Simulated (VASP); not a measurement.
# MnS (Imm2) in VASP: single point with r2SCAN

Aim: the single point of MnS with r2SCAN.

Program: VASP 6.6.1. These are calculated values, not measurements. Logs are shortened: lines on timing, memory, paths and dates and some standing lists are left out, and cuts for length are marked.

## Step 1: The cell of the first run

It takes space group Imm2 (No. 44, orthorhombic). Conventional cell: a = 3.960 Å, b = 3.960 Å, c = 5.600 Å, α = 90.00°, β = 90.00°, γ = 90.00°. Within 3.1 Å of Mn (site symmetry mm2) lie 4 S at 2.32 to 2.54 Å. Within 3.1 Å of S (site symmetry mm2) lie 4 Mn at 2.32 to 2.54 Å.

## Step 2: Single point, r2SCAN, collinear spin, ferromagnetic start (all Mn atoms moved +0.188 Å, as atom 1 along Cartesian [1 0 0])

Contents of POSCAR:

```
MnS
1.0
    0.0000000000      2.8000000000      2.8000000000
    2.8000000000      0.0000000000      2.8000000000
    2.8000000000      2.8000000000      0.0000000000
Mn S
1 1
Direct
   -0.0334821429      0.0334821429      0.0334821429
    0.7500000000      0.7500000000      0.7500000000
```

Contents of INCAR.step1:

```
PREC = Accurate
ENCUT = 520
ISMEAR = 0
SIGMA = 0.05
LREAL = F
LASPH = T
NELM = 150
ISPIN = 2
MAGMOM = 4.73 0.12
LMAXMIX = 4
NBANDS = 20
GGA = PE
ALGO = Normal
EDIFF = 1E-4
LWAVE = T
LCHARG = F
```

Contents of INCAR.step2:

```
PREC = Accurate
ENCUT = 520
EDIFF = 1E-6
ISMEAR = 0
SIGMA = 0.05
LREAL = F
LASPH = T
NELM = 150
ALGO = Normal
ISIF = 2
LWAVE = F
LCHARG = F
ISPIN = 2
MAGMOM = 4.73 0.12
LORBIT = 11
LMAXMIX = 4
METAGGA = R2SCAN
LMIXTAU = T
NBANDS = 20
ISTART = 1
```

Contents of KPOINTS:

```
Automatic mesh
0
Gamma
  10 10 10
```

Potentials or basis: VASP PAW PBE potentials, release 64 (Mn_pv, S).

On the command line:

```
$ cat potpaw_PBE.64/Mn_pv/POTCAR potpaw_PBE.64/S/POTCAR > POTCAR
$ cp INCAR.step1 INCAR
$ mpirun -np 1 vasp_std > vasp.out
$ cp INCAR.step2 INCAR
$ mpirun -np 1 vasp_std > vasp.out
```

OUTCAR:

```text
PREC = Accurate
   ENCUT = 520
   EDIFF = 1E-6
   ISMEAR = 0
   LREAL = F
   LASPH = T
   NELM = 150
   ISIF = 2
   ISPIN = 2
   LORBIT = 11
   METAGGA = R2SCAN
   ISTART = 1

 ion  position               nearest neighbor table
   1  0.967  0.033  0.033-   2 2.32   2 2.32   2 2.54   2 2.54
   2  0.750  0.750  0.750-   1 2.32   1 2.32   1 2.54   1 2.54

  LATTYP: Found a face centered cubic cell.
 ALAT       =     5.6000000000

  Lattice vectors:

 A1 = (   0.0000000000,   2.8000000000,   2.8000000000)
 A2 = (   2.8000000000,   0.0000000000,   2.8000000000)
 A3 = (   2.8000000000,   2.8000000000,   0.0000000000)

Analysis of symmetry for initial positions (statically):
=====================================================================
 Subroutine PRICEL returns:
 Original cell was already a primitive cell.

 Routine SETGRP: Setting up the symmetry group for a
 face centered cubic supercell.

 Subroutine GETGRP returns: Found  4 space group operations
 (whereof  4 operations were pure point group operations)
 out of a pool of 48 trial point group operations.

The static configuration has the point symmetry C_2v.

Analysis of symmetry for dynamics (positions and initial velocities):
=====================================================================
 Subroutine PRICEL returns:
 Original cell was already a primitive cell.

 Routine SETGRP: Setting up the symmetry group for a
 face centered cubic supercell.

 Subroutine GETGRP returns: Found  4 space group operations
 (whereof  4 operations were pure point group operations)
 out of a pool of 48 trial point group operations.

The dynamic configuration has the point symmetry C_2v.

Analysis of structural, dynamic, and magnetic symmetry:
=====================================================================
 Subroutine PRICEL returns:
 Original cell was already a primitive cell.

 Routine SETGRP: Setting up the symmetry group for a
 face centered cubic supercell.

 Subroutine GETGRP returns: Found  4 space group operations
 (whereof  4 operations were pure point group operations)
 out of a pool of 48 trial point group operations.

The overall configuration has the point symmetry C_2v.

 Subroutine INISYM returns: Found  4 space group operations
 (whereof  4 operations are pure point group operations),
 and found     1 'primitive' translations

----------------------------------------------------------------------------------------

                                     Primitive cell

  volume of cell :      43.9040

  direct lattice vectors                    reciprocal lattice vectors
     0.000000000  2.800000000  2.800000000    -0.178571429  0.178571429  0.178571429
     2.800000000  0.000000000  2.800000000     0.178571429 -0.178571429  0.178571429
     2.800000000  2.800000000  0.000000000     0.178571429  0.178571429 -0.178571429

  length of vectors
     3.959797975  3.959797975  3.959797975     0.309294787  0.309294787  0.309294787

  position of ions in fractional coordinates (direct lattice)
     0.966517857  0.033482143  0.033482143
     0.750000000  0.750000000  0.750000000

  ion indices of the primitive-cell ions
   primitive index   ion index
                 1           1
                 2           2

----------------------------------------------------------------------------------------

 KPOINTS: Automatic mesh

Automatic generation of k-mesh.
 Grid dimensions read from file:
 generate k-points for:   10   10   10

 Generating k-lattice:

  Cartesian coordinates                     Fractional coordinates (reciprocal lattice)
    -0.017857143  0.017857143  0.017857143     0.100000000  0.000000000  0.000000000
     0.017857143 -0.017857143  0.017857143     0.000000000  0.100000000  0.000000000
     0.017857143  0.017857143 -0.017857143     0.000000000  0.000000000  0.100000000

  Length of vectors
     0.030929479  0.030929479  0.030929479

  Shift w.r.t. Gamma in fractional coordinates (k-lattice)
     0.000000000  0.000000000  0.000000000

 Subroutine IBZKPT returns following result:
 ===========================================

 Found    171 irreducible k-points:

 Following reciprocal coordinates:
            Coordinates               Weight
  0.000000  0.000000  0.000000      1.000000
  0.100000  0.000000  0.000000      4.000000
  0.000000  0.100000  0.000000      4.000000
  0.200000  0.000000  0.000000      4.000000
  0.000000  0.200000  0.000000      4.000000
  0.300000  0.000000  0.000000      4.000000
[... 16 lines left out ...]
  0.000000  0.400000  0.100000      4.000000
  0.100000  0.000000  0.400000      8.000000
 [... further k-points ...]
   k-points           NKPTS =    171   k-points in BZ     NKDIM =    171   number of bands    NBANDS=     20
   number of dos      NEDOS =    301   number of ions     NIONS =      2
   total plane-waves  NPLWV =  27000
   dimension x,y,z NGX =    30 NGY =   30 NGZ =   30
   dimension x,y,z NGXF=    60 NGYF=   60 NGZF=   60
   ions per type =               1   1
   NGX,Y,Z   is equivalent  to a cutoff of  12.60, 12.60, 12.60 a.u.
   NGXF,Y,Z  is equivalent  to a cutoff of  25.19, 25.19, 25.19 a.u.
 SYSTEM =  unknown system
   PREC   = accura    normal or accurate (medium, high low for compatibility)
   ISTART =      1    job   : 0-new  1-cont  2-samecut
   ICHARG =      0    charge: 1-file 2-atom 10-const
   ISPIN  =      2    spin polarized calculation?
   LNONCOLLINEAR =      F non collinear calculations
   LSORBIT =      F    spin-orbit coupling
   LASPH  =      T    aspherical Exc in radial PAW
   ENCUT  =  520.0 eV  38.22 Ry    6.18 a.u.   7.36  7.36  7.36*2*pi/ulx,y,z
   NELM   =    150;   NELMIN=  2; NELMDL=  0     # of ELM steps
   EDIFF  = 0.1E-05   stopping-criterion for ELM
   LREAL  =      F    real-space projection
[... 7 lines left out ...]
   TEBEG  =    0.0;   TEEND  =   0.0 temperature during run
   PSTRESS=    0.0 pullay stress
   NELECT =      19.0000    total number of electrons
   NUPDOWN=      -1.0000    fix difference up-down
   EMIN   =  10.00;   EMAX   =-10.00  energy-range for DOS
   EFERMI =   0.00;   METHOD = LEGACY
   ISMEAR =     0;   SIGMA  =   0.05  broadening in eV -4-tet -1-fermi 0-gaus
   EFERMI_NEDOS =   21; number of points for ismear=-14 and -15
   IALGO  =     38    algorithm
   IMIX   =      4    mixing-type and parameters
     AMIX     =   0.40;   BMIX     =  1.00
     AMIX_MAG =   1.60;   BMIX_MAG =  1.00
  volume/ion in A,a.u.               =      21.95       148.14
  Fermi-wavevector in a.u.,A,eV,Ry     =   1.238297  2.340041 20.862879  1.533378
  Thomas-Fermi vector in A             =   2.372828
   LORBIT       =     11    0 simple, 1 ext, 2 COOP (PROOUT), +10 PAW based schemes
   METAGGA = R2SCAN    functional components
   LHFCALC =     F    Hartree Fock is set to
   AEXX    =    0.0000 exact exchange contribution
   IVDW    =     0    specifies the selected vdW correction
   LEPSILON=     F    determine dielectric tensor
   LRPA    =     F    only Hartree local field effects (RPA)
 spin polarized calculation
 Gauss-broadening in eV      SIGMA  =   0.05
  energy-cutoff  :      520.00
  volume of cell :       43.90
 maximum number of plane-waves:      1243
 NGX is ok and might be reduce to    30

 number of electron      18.9999987 magnetization       4.9999980

 Free energy of the ion-electron system (eV)
  ---------------------------------------------------
  ext. energy  EPLUGINS =         0.00000000
  ---------------------------------------------------
  free energy    TOTEN  =       -24.77337579 eV

  energy without entropy =      -24.77337579  energy(sigma->0) =      -24.77337579

 E-fermi :   4.7508     XC(G=0):  -9.8638

 val. band max:        4.5088511901   @ k =   0.0000   0.0000   0.0000
 cond. band min:       4.9759568649   @ k =   0.0000   0.5000   0.5000
 fundamental gap:      0.4671056748
 Fermi energy:         4.7507911907

 spin component 1

 k-point     1 :       0.0000    0.0000    0.0000
  band No.  band energies     occupation
      1     -48.7786      1.00000
      2     -48.7574      1.00000
      3     -48.7264      1.00000
      4     -10.1321      1.00000
      5      -1.1538      1.00000
      6      -0.9419      1.00000
[... 12 lines left out ...]
     19      16.7305      0.00000
     20      17.3194      0.00000

 k-point     2 :       0.1000    0.0000    0.0000
  band No.  band energies     occupation
      1     -48.7788      1.00000
      2     -48.7575      1.00000
      3     -48.7264      1.00000
      4     -10.0742      1.00000
      5      -1.1287      1.00000
      6      -0.9682      1.00000
[... 498 lines left out ...]
 k-point    24 :       0.1000    0.0000    0.4000
  band No.  band energies     occupation
      1     -48.7792      1.00000
      2     -48.7585      1.00000
      3     -48.7288      1.00000
      4      -9.5047      1.00000
      5      -1.5966      1.00000
      6      -0.5556      1.00000
[... 12 lines left out ...]
     19      16.4294      0.00000
     20      19.8872      0.00000

 [... further k-points ...]

 spin component 2

 k-point     1 :       0.0000    0.0000    0.0000
  band No.  band energies     occupation
      1     -42.5888      1.00000
      2     -42.5808      1.00000
      3     -42.5765      1.00000
      4      -9.7896      1.00000
      5       0.7814      1.00000
      6       1.0815      1.00000
[... 12 lines left out ...]
     19      18.0328      0.00000
     20      18.7427      0.00000

 k-point     2 :       0.1000    0.0000    0.0000
  band No.  band energies     occupation
      1     -42.5891      1.00000
      2     -42.5810      1.00000
      3     -42.5766      1.00000
      4      -9.7333      1.00000
      5       0.7892      1.00000
      6       0.9454      1.00000
[... 498 lines left out ...]
 k-point    24 :       0.1000    0.0000    0.4000
  band No.  band energies     occupation
      1     -42.5897      1.00000
      2     -42.5836      1.00000
      3     -42.5798      1.00000
      4      -9.1872      1.00000
      5      -0.7016      1.00000
      6       1.1615      1.00000
[... 12 lines left out ...]
     19      17.7421      0.00000
     20      20.9872      0.00000

 [... further k-points ...]

------------------------ aborting loop because EDIFF is reached ----------------------------------------

  FORCE on cell =-STRESS in cart. coord.  units (eV):
  Direction    XX          YY          ZZ          XY          YZ          ZX
  --------------------------------------------------------------------------------------
  -------------------------------------------------------------------------------------
  Total        0.4998870      0.9189518      0.9189518      0.0000000     -1.4044589      0.0000000
  in kB       18.2422463     33.5350718     33.5350718      0.0000000    -51.2525557      0.0000000
  external PRESSURE =      28.4374633 kB  Pullay stress =       0.0000000 kB

 VOLUME and BASIS-vectors are now :
 -----------------------------------------------------------------------------
  energy-cutoff  :      520.00
  volume of cell :       43.90
      direct lattice vectors                 reciprocal lattice vectors
     0.000000000  2.800000000  2.800000000    -0.178571429  0.178571429  0.178571429
     2.800000000  0.000000000  2.800000000     0.178571429 -0.178571429  0.178571429
     2.800000000  2.800000000  0.000000000     0.178571429  0.178571429 -0.178571429

 POSITION                                       TOTAL-FORCE (eV/Angst)
 -----------------------------------------------------------------------------------
      0.18750      2.80000      2.80000        -1.048445     -0.000000     -0.000000
      4.20000      4.20000      4.20000         1.048445      0.000000      0.000000
 -----------------------------------------------------------------------------------
    total drift:                                0.017886      0.000015      0.000014

  FREE ENERGIE OF THE ION-ELECTRON SYSTEM (eV)
  ---------------------------------------------------
  free  energy   TOTEN  =       -24.7733757948 eV

  energy  without entropy=      -24.7733757948  energy(sigma->0) =      -24.77337579

 total charge

# of ion       s       p       d       tot
------------------------------------------
    1        0.278   6.217   4.884  11.379
    2        1.303   2.503   0.000   3.806
--------------------------------------------------
tot          1.581   8.720   4.884  15.185

 magnetization (x)

# of ion       s       p       d       tot
------------------------------------------
    1        0.052   0.065   4.340   4.456
    2        0.013   0.066   0.000   0.079
--------------------------------------------------
tot          0.064   0.131   4.340   4.535
```

It took 35 min on 1 thread of Intel Xeon 8259CL, shared host; peak memory 0.36 GiB.

Results:

- Free energy: -24.7734 eV
- Pressure: 2.8 GPa
- Largest force: 1.048 eV/Å
- Band gap on the k mesh: 0.47 eV (least direct gap 1.26 eV)
- Net moment: 5.00 μB per cell
- Site moments: Mn +4.46; S +0.08 μB
- Valence electrons inside the program's atomic spheres: Mn 11.38; S 3.81

Forces in eV/Å, atoms in the order of the input:
```
Mn  -1.048  0.000  0.000
S    1.048  0.000  0.000
```

Levels at points of the mesh, in eV from the valence-band top:
Spin up:
```tsv
k point	band 8	band 9	band 10	band 11	band 12	band 13	band 14	band 15	band 16	band 17
(0.00, 0.00, 0.00)	-3.85	-3.83	-0.32	-0.12	0.00	1.26	6.11	6.12	6.21	10.81
(0.50, 0.00, 0.00)	-3.77	-3.71	-3.42	-1.05	-0.78	3.02	6.02	6.76	6.99	11.39
(0.00, 0.50, 0.00)	-3.79	-3.72	-3.60	-1.50	-1.17	3.23	6.18	6.94	7.23	11.11
(0.50, 0.50, 0.00)	-3.79	-3.64	-3.18	-2.66	-2.51	2.73	4.34	9.49	11.18	11.34
(0.00, 0.50, 0.50)	-3.84	-3.65	-3.13	-2.93	-2.31	2.76	4.43	9.49	10.97	11.52
```
Spin down:
```tsv
k point	band 4	band 5	band 6	band 7	band 8	band 9	band 10	band 11
(0.00, 0.00, 0.00)	-14.30	-3.73	-3.43	-3.08	1.60	1.66	2.32	3.46
(0.50, 0.00, 0.00)	-13.64	-5.34	-3.66	-3.42	1.67	1.82	1.99	2.97
(0.00, 0.50, 0.00)	-13.60	-5.53	-3.27	-3.12	1.31	1.70	1.84	2.43
(0.50, 0.50, 0.00)	-13.40	-5.33	-3.60	-3.51	0.47	1.57	2.04	2.08
(0.00, 0.50, 0.50)	-13.42	-5.30	-3.86	-3.29	0.47	1.64	2.02	2.13
```

Caveat: the cell differs from its parent crystal (all Mn atoms moved +0.188 Å, as atom 1 along Cartesian [1 0 0]); the PAW data sets were made with another functional, which shifts forces and pressure a little; a cell with one magnetic atom can't hold antiferromagnetic order, which such compounds often take. A k mesh can miss the band edges.
